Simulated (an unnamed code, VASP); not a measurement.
## IrRh4: VASP beside the unnamed code

Contents of INCAR:

```
SYSTEM = IrRh4
PREC = Accurate
ENCUT = 520
EDIFF = 1E-6
ISMEAR = 0
SIGMA = 0.1
LREAL = .FALSE.
LASPH = .TRUE.
NELM = 150
ALGO = Normal
ISIF = 2
LWAVE = .FALSE.
LCHARG = .FALSE.
ISPIN = 2
MAGMOM = 1 1 1 1 1
LORBIT = 11
LMAXMIX = 4
GGA = PE
NBANDS = 46
```

File KPOINTS:

```
Automatic mesh
0
G
  6 6 6
  0 0 0
```

POSCAR

```
IrRh4
1.0
   -3.0336387000      3.0336387000      1.9174808000
    3.0336387000     -3.0336387000      1.9174808000
    3.0336387000      3.0336387000     -1.9174808000
Ir Rh
1 4
Direct
    0.0000000000      0.0000000000      0.0000000000
    0.7993180000      0.6013260000      0.4006440000
    0.2006820000      0.3986740000      0.5993560000
    0.3986740000      0.7993180000      0.1979920000
    0.6013260000      0.2006820000      0.8020080000
```

Input for the unnamed code:

```yaml
crystal:
  lattice:
    - [-3.0336387, 3.0336387, 1.9174808]
    - [3.0336387, -3.0336387, 1.9174808]
    - [3.0336387, 3.0336387, -1.9174808]
  atoms:
    - { symbol: Ir, position: [0.0, 0.0, 0.0], spin: 1.0 }
    - { symbol: Rh, position: [0.799318, 0.601326, 0.400644], spin: 1.0 }
    - { symbol: Rh, position: [0.200682, 0.398674, 0.599356], spin: 1.0 }
    - { symbol: Rh, position: [0.398674, 0.799318, 0.197992], spin: 1.0 }
    - { symbol: Rh, position: [0.601326, 0.200682, 0.802008], spin: 1.0 }
basis:
  ecutwfc: 420
kpoints:
  mp_grid: { grid: [6, 6, 6] }
hamiltonian:
  xc: pbe
scf:
  occupations: { method: gaussian, width: 0.1 }
  lower_state_search: "off"
output:
  forces: true
  stress: true
  eigenvalues: true
  populations: true
magnetization:
  spin_polarized: true
```

Alike in both runs: task single point; functional PBE; k mesh 6 × 6 × 6; occupations gaussian, width 0.1 eV; collinear spin.

|  | VASP | unnamed code |
| --- | --- | --- |
| version | VASP 6.6.1 | unnamed code |
| potentials or method | VASP PAW PBE potentials, release 64 (Ir, Rh_pv) | scalar-relativistic, plane waves, PAW |
| plane-wave cutoff (eV) | 520 | 420 |
| valence electrons in the cell | 69 | 85 |

```tsv
	VASP	unnamed code	unnamed code less VASP
gap on the k mesh at the Fermi level (eV)	none	none	-
pressure (GPa)	0.1	0.0	-0.07
rms of the force components (eV/Å)	0.002	0.007	+0.0046
net moment per atom (μB)	0.00	0.00	0.000
```

Atom by atom the forces differ by 0.005 eV/Å (rms over components). A gap of «none» marks a metal or a gap that the smearing closes. VASP's potentials hold 69 valence electrons a cell and the unnamed code's 85, so a difference there can come from the potentials and not from the codes. The unnamed code's warnings: seeded moment not kept.

Neither program's run includes spin-orbit coupling.

How long it took:

- unnamed code: 30 s of wall time on 1 thread of an Arm Neoverse V2, started by `dft run input.yaml --threads 1 --pin off --max-ram 3072MiB --backend cpu --events-out ev --progress --plain --runs-dir out`.

Each run was timed once on a shared host, so it is rough. A time includes anything else that the run computed. The unnamed code was a development build. These times show the scale of the cost.
